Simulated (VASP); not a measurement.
# Si (a cell with a defect): single point with LDA

The system is Si (a cell with a defect).

```
Si
1.0
     0.00000    5.43000    5.43000
     5.43000    0.00000    5.43000
     5.43000    5.43000    0.00000
Si
17
Direct
  0.99988 0.00066 0.00112
  0.12447 0.12515 0.12559
  0.99987 0.00070 0.49915
  0.12130 0.12213 0.62871
  0.99988 0.49871 0.00115
  0.12128 0.62825 0.12263
  0.99348 0.50217 0.50264
  0.12129 0.62829 0.62874
  0.49803 0.00064 0.00110
  0.62747 0.12210 0.12261
  0.50131 0.99437 0.50260
  0.62747 0.12214 0.62869
  0.50126 0.50208 0.99500
  0.62747 0.62823 0.12263
  0.50131 0.50217 0.50264
  0.62430 0.62518 0.62583
  0.37428 0.37518 0.37586
```

| Quantity | Value |
| --- | --- |
| Program | VASP 6.6.1 |
| Task | single point |
| Functional | LDA |
| Potentials or basis | VASP PAW LDA potentials, release 64 (Si) |
| Cutoff | 400 eV |
| k mesh | 2 × 2 × 2 |
| Occupations | fermi-dirac, width 0.02 eV |
| Spin | no spin polarisation |

```yaml
Pressure: 1.7 GPa
Largest_force: 0.007 eV/Å
Band_gap_on_the_k_mesh: zero (bands 34 and 35 overlap by 0.24 eV)
```

Forces in eV/Å, atoms in the order of the input:
```
Si   0.002  0.002  0.002
Si   0.001  0.000  0.000
Si  -0.002 -0.002  0.002
Si   0.000  0.000  0.001
Si  -0.002  0.002 -0.002
Si   0.000  0.001  0.000
Si   0.004 -0.003 -0.004
Si  -0.001  0.000  0.000
Si   0.003 -0.002 -0.003
Si   0.002  0.000  0.000
Si  -0.004  0.004 -0.004
Si   0.000 -0.001  0.000
Si  -0.004 -0.004  0.004
Si   0.000  0.000 -0.001
Si   0.004  0.004  0.004
Si   0.000  0.000  0.000
Si  -0.001 -0.001  0.001
```

Levels at points of the mesh, in eV from the Fermi level:
```tsv
k point	band 31	band 32	band 33	band 34	band 35	band 36	band 37	band 38
(0.00, 0.00, 0.00)	-0.76	-0.76	-0.76	-0.22	-0.22	-0.22	0.06	0.06
(0.50, 0.00, 0.00)	-1.51	-1.36	-1.36	-0.34	0.54	0.54	0.88	0.88
(0.00, 0.50, 0.00)	-1.51	-1.36	-1.36	-0.34	0.54	0.54	0.88	0.88
(0.00, 0.00, 0.50)	-1.51	-1.36	-1.36	-0.34	0.54	0.54	0.88	0.88
(0.50, 0.50, 0.50)	-1.51	-1.36	-1.36	-0.34	0.54	0.54	0.88	0.88
(0.50, 0.50, 0.00)	-1.95	-1.81	-0.97	0.02	0.72	1.03	1.03	1.14
(0.00, 0.50, 0.50)	-1.95	-1.81	-0.97	0.02	0.72	1.03	1.03	1.14
(0.50, 0.00, 0.50)	-1.95	-1.81	-0.97	0.02	0.72	1.03	1.03	1.14
```

Wall time 99 s on 1 thread of Intel(R) Xeon(R) Processor (Emerald Rapids) (shared host), peak memory 0.27 GiB.

Caveat: the k points lie up to 0.50 Å⁻¹ apart.
